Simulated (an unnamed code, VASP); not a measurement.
Sc2F: VASP beside the unnamed code

```xyz
6
Lattice="3.4723 0.0000 0.0000 0.0000 3.4723 0.0000 0.0000 0.0000 9.7552" Properties=species:S:1:pos:R:3 pbc="T T T"
Sc    0.0000    1.7362    1.2307
Sc    0.0000    1.7362    6.1083
Sc    1.7362    0.0000    3.6469
Sc    1.7362    0.0000    8.5245
F     0.0000    0.0000    0.0000
F     1.7362    1.7362    4.8776
```

Alike in both runs: functional r2SCAN; k mesh 4 × 4 × 4; occupations gaussian, width 0.1 eV; no spin polarisation.

The unnamed code relaxed the structure, and its values are those at the end. VASP's run is a single point on that final structure, the one shown.

|  | VASP | unnamed code |
| --- | --- | --- |
| version | VASP 6.6.1 | unnamed code |
| potentials or method | VASP PAW PBE potentials, release 64 (Sc_sv, F) | scalar-relativistic, plane waves, PAW |
| plane-wave cutoff (eV) | 520 | 500 |
| valence electrons in the cell | 58 | 58 |

The unnamed code gave:

* gap on the k mesh at the Fermi level (eV): none
* pressure (GPa): 0.0
* rms of the force components (eV/Å): 0.002

**Question.** What did VASP give for the same quantities?

**Answer.** gap on the k mesh at the Fermi level (eV): none; pressure (GPa): 0.6; rms of the force components (eV/Å): 0.042.

VASP's potentials were made for PBE, not for r2SCAN. A gap of «none» marks a metal or a gap that the smearing closes.

The k mesh is coarse, so the values compare programs but aren't converged.

How long it took:

- unnamed code: 283 s of wall time on 1 thread of an Arm Neoverse V2, started by `dft run input.yaml --threads 1 --pin off --max-ram 2560MiB --backend cpu --events-out ev --progress --plain --runs-dir out`.

Each time is that of a single run on a host shared with other jobs, which can slow it. The unnamed code's time covers its whole relaxation, of 23 steps. The unnamed code was a development build.
